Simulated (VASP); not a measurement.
# SnH2 in VASP: a series of runs

Runs on SnH2. Level: PBE. Tasks: single point, relaxation of cell and atoms.

Program: VASP 6.6.1. These are calculated values, not measurements. Logs are shortened: lines on timing, memory, paths and dates and some standing lists are left out, and cuts for length are marked.

### Step 1. The cell of the first run

Symmetry: C2/m, No. 12, monoclinic system. Conventional cell: a = 6.398 Å, b = 3.644 Å, c = 3.131 Å, α = 90.00°, β = 90.86°, γ = 90.00°. Within 2.9 Å of Sn (site symmetry 2/m) lie 6 H at 2.20 to 2.23 Å. H (site symmetry m) has 3 Sn at 2.20 to 2.23 Å and 6 H at 2.45 to 2.85 Å within 2.9 Å.

### Step 2. Single point, PBE

The input, INCAR:

```
SYSTEM = SnH2
  PREC = Accurate
  ENCUT = 520
  EDIFF = 1E-6
  ISMEAR = 0
  SIGMA = 0.15
  LREAL = .FALSE.
  LASPH = .TRUE.
  NELM = 100
  ALGO = Normal
  ISIF = 2
  LWAVE = .FALSE.
  LCHARG = .TRUE.
  GGA = PE
  LELF = .TRUE.
  LVHAR = .TRUE.
  NBANDS = 15
```

The input, KPOINTS:

```
Automatic mesh
0
G
  5 5 4
  0 0 0
```

The input, POSCAR:

```
SnH2
1.0
    3.1988825112     -1.8221511148      0.0208473678
    3.1988825112      1.8221511148      0.0208473678
    0.0263931354      0.0000000000      3.1312092046
Sn H
1 2
Direct
    0.0000000000      0.0000000000      0.0000000000
    0.6636972228      0.6636972228      0.1993348010
    0.3363027772      0.3363027772      0.8006651990
```

Potentials or basis: VASP PAW PBE potentials, release 64 (Sn_d, H).

Started as:

```
> cat potpaw_PBE.64/Sn_d/POTCAR potpaw_PBE.64/H/POTCAR > POTCAR
> mpirun -np 1 vasp_std > vasp.out
```

OUTCAR:

```text
SYSTEM = SnH2
   PREC = Accurate
   ENCUT = 520
   EDIFF = 1E-6
   ISMEAR = 0
   LREAL = .FALSE.
   LASPH = .TRUE.
   NELM = 100
   ISIF = 2
   GGA = PE

 ion  position               nearest neighbor table
   1  0.000  0.000  0.000-   2 2.20   2 2.20   3 2.20   3 2.20   2 2.23   3 2.23
   2  0.664  0.664  0.199-   1 2.20   1 2.20   1 2.23
   3  0.336  0.336  0.801-   1 2.20   1 2.20   1 2.23

  LATTYP: Found a base centered monoclinic cell.
 ALAT       =     6.3979008849
 B/A-ratio  =     0.5696090476
 C/A-ratio  =     0.4894293446
 COS(beta)  =    -0.0149452853

  Lattice vectors:

 A1 = (  -3.1988825112,   1.8221511148,  -0.0208473678)
 A2 = (  -3.1988825112,  -1.8221511148,  -0.0208473678)
 A3 = (   0.0263931354,   0.0000000000,   3.1312092046)

Analysis of symmetry for initial positions (statically):
=====================================================================
 Subroutine PRICEL returns:
 Original cell was already a primitive cell.

 Routine SETGRP: Setting up the symmetry group for a
 base centered monoclinic supercell.

 Subroutine GETGRP returns: Found  4 space group operations
 (whereof  4 operations were pure point group operations)
 out of a pool of  4 trial point group operations.

The static configuration has the point symmetry C_2h.

Analysis of symmetry for dynamics (positions and initial velocities):
=====================================================================
 Subroutine PRICEL returns:
 Original cell was already a primitive cell.

 Routine SETGRP: Setting up the symmetry group for a
 base centered monoclinic supercell.

 Subroutine GETGRP returns: Found  4 space group operations
 (whereof  4 operations were pure point group operations)
 out of a pool of  4 trial point group operations.

The dynamic configuration has the point symmetry C_2h.

 Subroutine INISYM returns: Found  4 space group operations
 (whereof  4 operations are pure point group operations),
 and found     1 'primitive' translations

----------------------------------------------------------------------------------------

                                     Primitive cell

  volume of cell :      36.5007

  direct lattice vectors                    reciprocal lattice vectors
     3.198882511 -1.822151115  0.020847368     0.156313171 -0.274400952 -0.001317572
     3.198882511  1.822151115  0.020847368     0.156313171  0.274400952 -0.001317572
     0.026393135  0.000000000  3.131209205    -0.002081444  0.000000000  0.319382983

  length of vectors
     3.681510372  3.681510372  3.131320437     0.315802827  0.315802827  0.319389765

  position of ions in fractional coordinates (direct lattice)
     0.000000000  0.000000000  0.000000000
     0.663697223  0.663697223  0.199334801
     0.336302777  0.336302777  0.800665199

  ion indices of the primitive-cell ions
   primitive index   ion index
                 1           1
                 2           2
                 3           3

----------------------------------------------------------------------------------------

 KPOINTS: Automatic mesh

Automatic generation of k-mesh.
 Grid dimensions read from file:
 generate k-points for:    5    5    4

 Generating k-lattice:

  Cartesian coordinates                     Fractional coordinates (reciprocal lattice)
     0.031262634 -0.054880190 -0.000263514     0.200000000 -0.000000000  0.000000000
     0.031262634  0.054880190 -0.000263514    -0.000000000  0.200000000  0.000000000
    -0.000520361  0.000000000  0.079845746     0.000000000  0.000000000  0.250000000

  Length of vectors
     0.063160565  0.063160565  0.079847441

  Shift w.r.t. Gamma in fractional coordinates (k-lattice)
     0.000000000  0.000000000  0.000000000

 Subroutine IBZKPT returns following result:
 ===========================================

 Found     33 irreducible k-points:

 Following reciprocal coordinates:
            Coordinates               Weight
  0.000000  0.000000  0.000000      1.000000
  0.200000  0.000000 -0.000000      4.000000
  0.400000 -0.000000 -0.000000      4.000000
  0.200000  0.200000 -0.000000      2.000000
  0.400000  0.200000 -0.000000      4.000000
 -0.400000  0.200000  0.000000      4.000000
[... 16 lines left out ...]
 -0.200000 -0.400000  0.250000      4.000000
 -0.200000 -0.200000  0.250000      2.000000
 [... further k-points ...]
   k-points           NKPTS =     33   k-points in BZ     NKDIM =     33   number of bands    NBANDS=     15
   number of dos      NEDOS =    301   number of ions     NIONS =      3
   total plane-waves  NPLWV =  18816
   dimension x,y,z NGX =    28 NGY =   28 NGZ =   24
   dimension x,y,z NGXF=    56 NGYF=   56 NGZF=   48
   ions per type =               1   2
   NGX,Y,Z   is equivalent  to a cutoff of  12.64, 12.64, 12.74 a.u.
   NGXF,Y,Z  is equivalent  to a cutoff of  25.29, 25.29, 25.48 a.u.
 SYSTEM =  SnH2
   PREC   = accura    normal or accurate (medium, high low for compatibility)
   ISTART =      0    job   : 0-new  1-cont  2-samecut
   ICHARG =      2    charge: 1-file 2-atom 10-const
   ISPIN  =      1    spin polarized calculation?
   LNONCOLLINEAR =      F non collinear calculations
   LSORBIT =      F    spin-orbit coupling
   LASPH  =      T    aspherical Exc in radial PAW
   ENCUT  =  520.0 eV  38.22 Ry    6.18 a.u.   6.85  6.85  5.82*2*pi/ulx,y,z
   NELM   =    100;   NELMIN=  2; NELMDL= -5     # of ELM steps
   EDIFF  = 0.1E-05   stopping-criterion for ELM
   LREAL  =      F    real-space projection
   EDIFFG = 0.1E-04   stopping-criterion for IOM
   NSW    =      0    number of steps for IOM
   IBRION =     -1    ionic relax: 0-MD 1-quasi-New 2-CG
   NFREE  =      0    steps in history (QN), initial steepest desc. (CG)
   ISIF   =      2    stress and relaxation
   ISYM   =      2    0-nonsym 1-usesym 2-fastsym
   POTIM  = 0.5000    time-step for ionic-motion
   TEBEG  =    0.0;   TEEND  =   0.0 temperature during run
   PSTRESS=    0.0 pullay stress
   NELECT =      16.0000    total number of electrons
   NUPDOWN=      -1.0000    fix difference up-down
   EMIN   =  10.00;   EMAX   =-10.00  energy-range for DOS
   EFERMI =   0.00;   METHOD = LEGACY
   ISMEAR =     0;   SIGMA  =   0.15  broadening in eV -4-tet -1-fermi 0-gaus
   EFERMI_NEDOS =   21; number of points for ismear=-14 and -15
   IALGO  =     38    algorithm
   IMIX   =      4    mixing-type and parameters
     AMIX     =   0.40;   BMIX     =  1.00
     AMIX_MAG =   1.60;   BMIX_MAG =  1.00
  volume/ion in A,a.u.               =      12.17        82.11
  Fermi-wavevector in a.u.,A,eV,Ry     =   1.243601  2.350066 21.042013  1.546544
  Thomas-Fermi vector in A             =   2.377905
   LORBIT       =      0    0 simple, 1 ext, 2 COOP (PROOUT), +10 PAW based schemes
   GGA     = PE    functional components
   LHFCALC =     F    Hartree Fock is set to
   AEXX    =    0.0000 exact exchange contribution
   IVDW    =     0    specifies the selected vdW correction
   LEPSILON=     F    determine dielectric tensor
   LRPA    =     F    only Hartree local field effects (RPA)
 non-spin polarized calculation
 Gauss-broadening in eV      SIGMA  =   0.15
  energy-cutoff  :      520.00
  volume of cell :       36.50
 maximum number of plane-waves:      1010
   NGX = 13   NGY = 13   NGZ = 11

 number of electron      16.0000003 magnetization

 Free energy of the ion-electron system (eV)
  ---------------------------------------------------
  ext. energy  EPLUGINS =         0.00000000
  ---------------------------------------------------
  free energy    TOTEN  =        -9.14182296 eV

  energy without entropy =       -9.13631163  energy(sigma->0) =       -9.13906729

 E-fermi :   5.6062     XC(G=0):  -9.8694

 val. band max:        5.4952276348   @ k =   0.4000   0.4000   0.5000
 cond. band min:       5.6647754272   @ k =   0.2000   0.2000  -0.0000
 fundamental gap:      0.1695477924
 Fermi energy:         5.6062361546

 k-point     1 :       0.0000    0.0000    0.0000
  band No.  band energies     occupation
      1     -15.9002      2.00000
      2     -15.7524      2.00000
      3     -15.7470      2.00000
      4     -15.6588      2.00000
      5     -15.6512      2.00000
      6      -5.5190      2.00000
      7       5.0810      2.00000
      8       8.6777      0.00000
      9       9.3031      0.00000
     10       9.4001      0.00000
     11      12.2165      0.00000
     12      13.6744      0.00000
     13      13.9239      0.00000
     14      14.1326      0.00000
     15      22.8782      0.00000

 k-point     2 :       0.2000    0.0000   -0.0000
  band No.  band energies     occupation
      1     -15.8873      2.00000
      2     -15.7556      2.00000
      3     -15.7268      2.00000
      4     -15.6640      2.00000
      5     -15.6575      2.00000
      6      -4.9125      2.00000
      7       3.9770      2.00000
      8       5.4308      1.90194
      9       8.1457      0.00000
     10      11.1840      0.00000
     11      12.9905      0.00000
     12      14.6674      0.00000
     13      15.9872      0.00000
     14      17.5464      0.00000
     15      20.8524      0.00000

 k-point     3 :       0.4000   -0.0000   -0.0000
  band No.  band energies     occupation
      1     -15.8717      2.00000
      2     -15.7634      2.00000
      3     -15.6880      2.00000
      4     -15.6764      2.00000
      5     -15.6621      2.00000
      6      -3.1111      2.00000
      7       0.1132      2.00000
      8       4.9494      2.00000
      9       6.9882      0.00000
     10      12.1078      0.00000
     11      15.3501      0.00000
     12      16.1967      0.00000
     13      16.7384      0.00000
     14      18.6254      0.00000
     15      20.2633      0.00000

 k-point     4 :       0.2000    0.2000   -0.0000
  band No.  band energies     occupation
      1     -15.8876      2.00000
      2     -15.7594      2.00000
      3     -15.7247      2.00000
      4     -15.6673      2.00000
      5     -15.6530      2.00000
      6      -4.9272      2.00000
      7       3.7825      2.00000
      8       5.6648      0.58101
      9       8.2810      0.00000
     10      11.0649      0.00000
     11      13.1082      0.00000
     12      14.6451      0.00000
     13      16.0969      0.00000
     14      17.2927      0.00000
     15      20.4252      0.00000
[... 307 lines left out ...]
 k-point    22 :      -0.4000   -0.4000    0.2500
  band No.  band energies     occupation
      1     -15.7820      2.00000
      2     -15.7310      2.00000
      3     -15.7134      2.00000
      4     -15.7027      2.00000
      5     -15.6832      2.00000
      6      -2.2792      2.00000
      7       0.6393      2.00000
      8       5.1618      1.99997
      9       7.3532      0.00000
     10       8.0566      0.00000
     11      12.1074      0.00000
     12      14.2934      0.00000
     13      17.8042      0.00000
     14      19.3636      0.00000
     15      21.3094      0.00000

 k-point    23 :      -0.2000   -0.4000    0.2500
  band No.  band energies     occupation
      1     -15.7529      2.00000
      2     -15.7404      2.00000
      3     -15.7226      2.00000
      4     -15.7069      2.00000
      5     -15.6940      2.00000
      6      -2.8519      2.00000
      7       2.6679      2.00000
      8       3.1275      2.00000
      9       6.8267      0.00000
     10      10.7441      0.00000
     11      12.0122      0.00000
     12      14.1381      0.00000
     13      15.8261      0.00000
     14      20.2096      0.00000
     15      20.9813      0.00000

 k-point    24 :      -0.2000   -0.2000    0.2500
  band No.  band energies     occupation
      1     -15.7634      2.00000
      2     -15.7439      2.00000
      3     -15.7197      2.00000
      4     -15.7139      2.00000
      5     -15.6979      2.00000
      6      -4.0442      2.00000
      7       3.1394      2.00000
      8       5.7939      0.07682
      9       7.8969      0.00000
     10       9.1750      0.00000
     11      13.1882      0.00000
     12      15.5085      0.00000
     13      16.7590      0.00000
     14      17.4825      0.00000
     15      18.5407      0.00000

 [... further k-points ...]
[... 5 lines left out ...]
  --------------------------------------------------------------------------------------
  -------------------------------------------------------------------------------------
  Total        0.0810550      0.0756266      0.0114692      0.0000000      0.0000000     -0.0943473
  in kB        3.5578668      3.3195889      0.5034358      0.0000000      0.0000000     -4.1413252
  external PRESSURE =       2.4602972 kB  Pullay stress =       0.0000000 kB

 VOLUME and BASIS-vectors are now :
 -----------------------------------------------------------------------------
  energy-cutoff  :      520.00
  volume of cell :       36.50
      direct lattice vectors                 reciprocal lattice vectors
     3.198882511 -1.822151115  0.020847368     0.156313171 -0.274400952 -0.001317572
     3.198882511  1.822151115  0.020847368     0.156313171  0.274400952 -0.001317572
     0.026393135  0.000000000  3.131209205    -0.002081444  0.000000000  0.319382983

 POSITION                                       TOTAL-FORCE (eV/Angst)
 -----------------------------------------------------------------------------------
      0.00000      0.00000      0.00000         0.000000      0.000000      0.000000
      4.25144      0.00000      0.65183         0.009061      0.000000     -0.004161
      2.17272      0.00000      2.52107        -0.009061      0.000000      0.004161
 -----------------------------------------------------------------------------------
    total drift:                                0.000000      0.000000     -0.000000

  FREE ENERGIE OF THE ION-ELECTRON SYSTEM (eV)
  ---------------------------------------------------
  free  energy   TOTEN  =        -9.1418229551 eV

  energy  without entropy=       -9.1363116262  energy(sigma->0) =       -9.13906729
```

It took 9.3 s on 1 thread of AMD EPYC 9R45 (Zen 5), shared host; peak memory 0.13 GiB.

What came out:

```yaml
Free_energy: -9.1418 eV
Pressure: 0.2 GPa
Largest_force: 0.010 eV/Å
Band_gap_on_the_k_mesh: zero (band 8 reaches 8.68 eV, above the bottom of band 9 at 3.98 eV)
```

Forces on the atoms (eV/Å):
```
Sn   0.000  0.000  0.000
H    0.009  0.000 -0.004
H   -0.009  0.000  0.004
```

Stress tensor (GPa, compression positive):
```
 0.36  0.00 -0.41
 0.00  0.33  0.00
-0.41  0.00  0.05
```

Caveat: the k points lie up to 0.50 Å⁻¹ apart; spin-orbit coupling is left out, which moves the levels of the heavy elements.

### Step 3. Relaxation of cell and atoms, PBE

This run uses another cell than the first one, of 13.59 Å³/atom, 1.117 times its volume.

The input, INCAR:

```
  PREC = Accurate
  ENCUT = 500
  EDIFF = 1E-7
  ISMEAR = 0
  SIGMA = 0.15
  LREAL = False
  LASPH = True
  NELM = 120
  ALGO = Normal
  ISIF = 3
  LWAVE = False
  LCHARG = False
  GGA = PE
  IBRION = 2
  NSW = 36
  EDIFFG = -0.08
  GGA_COMPAT = False
  NELMIN = 4
```

The input, KPOINTS:

```
regular mesh
0
Gamma
  5 5 3
```

The input, POSCAR:

```
SnH2
1.0
    3.0684201900      0.0000000000      0.0000000000
   -1.5342101000      2.6573298400      0.0000000000
    0.0000000000      0.0000000000      5.0014165600
Sn H
1 2
Direct
    0.0000000000      0.0000000000      0.0000000000
    0.3333333300      0.6666666700      0.2330000000
    0.6666666700      0.3333333300      0.7670000000
```

Potentials or basis: VASP PAW PBE potentials, release 64 (Sn_d, H).

Started as:

```
> cat potpaw_PBE.64/Sn_d/POTCAR potpaw_PBE.64/H/POTCAR > POTCAR
> mpirun -np 1 vasp_std > vasp.out
```

Wall time 2.2 min (1 thread of Intel Xeon 8259CL, shared host); peak memory 0.16 GiB.

The run converged. Its results:

```yaml
Free_energy: -8.8911 eV
Relaxed_volume: 13.31 Å³/atom
Relaxed_cell: a = 3.574 Å, b = 3.574 Å, c = 3.609 Å, α = 90.00°, β = 90.00°, γ = 120.00°
Space_group_after_relaxing_to_0.05_Å: P-3m1 (No. 164)
Energy_gained_by_relaxing: 361.0 meV/atom
Ionic_steps: 12
Pressure_after_relaxing: 0.0 GPa
Largest_force_after_relaxing: 0.061 eV/Å
Band_gap_on_the_k_mesh: zero (band 8 reaches 9.02 eV, above the bottom of band 9 at 4.96 eV)
```

Forces on the atoms (eV/Å):
```
Sn   0.000  0.000  0.000
H    0.000  0.000  0.061
H    0.000  0.000 -0.061
```

Step by step:
| step | energy change (eV) | largest force (eV/Å) | pressure (GPa) | volume (Å³) |
| --- | --- | --- | --- | --- |
| 1 | 0.0000 | 0.1199 | 14.85 | 40.78 |
| 2 | -0.6635 | 0.5648 | -0.27 | 48.48 |
| 3 | -0.6952 | 0.5474 | -1.22 | 50.16 |
| 4 | -0.7183 | 0.5903 | -2.07 | 53.58 |
| 5 | -0.8058 | 0.5306 | -2.03 | 52.27 |
| 6 | -0.9886 | 0.2584 | -2.25 | 48.15 |
| 7 | -1.0136 | 0.2258 | -1.12 | 39.16 |
| 8 | -1.0517 | 0.0052 | -2.39 | 43.51 |
| 9 | -1.0701 | 0.1596 | 1.13 | 39.87 |
| 10 | -1.0744 | 0.1059 | -0.10 | 40.89 |
| 11 | -1.0771 | 0.0945 | -0.08 | 40.65 |
| 12 | -1.0831 | 0.0606 | -0.03 | 39.94 |

Final structure:
```xyz
3
Lattice="3.5745 0.0000 0.0000 -1.7872 3.0956 0.0000 0.0000 0.0000 3.6093" Properties=species:S:1:pos:R:3 pbc="T T T"
Sn    0.0000    0.0000    0.0000
H     0.0000    2.0637    0.7103
H     1.7872    1.0319    2.8990
```

Levels at points of the mesh, in eV from the Fermi level:
| k point | band 5 | band 6 | band 7 | band 8 | band 9 | band 10 | band 11 | band 12 |
| --- | --- | --- | --- | --- | --- | --- | --- | --- |
| (0.00, 0.00, 0.00) | -21.58 | -11.18 | -2.08 | 3.86 | 4.52 | 4.52 | 4.91 | 5.12 |

Caveat: the k points lie up to 0.58 Å⁻¹ apart in the final cell; spin-orbit coupling is left out, which moves the levels of the heavy elements; the relaxation stopped at a loose force limit of 0.08 eV/Å, so its end isn't a converged minimum.
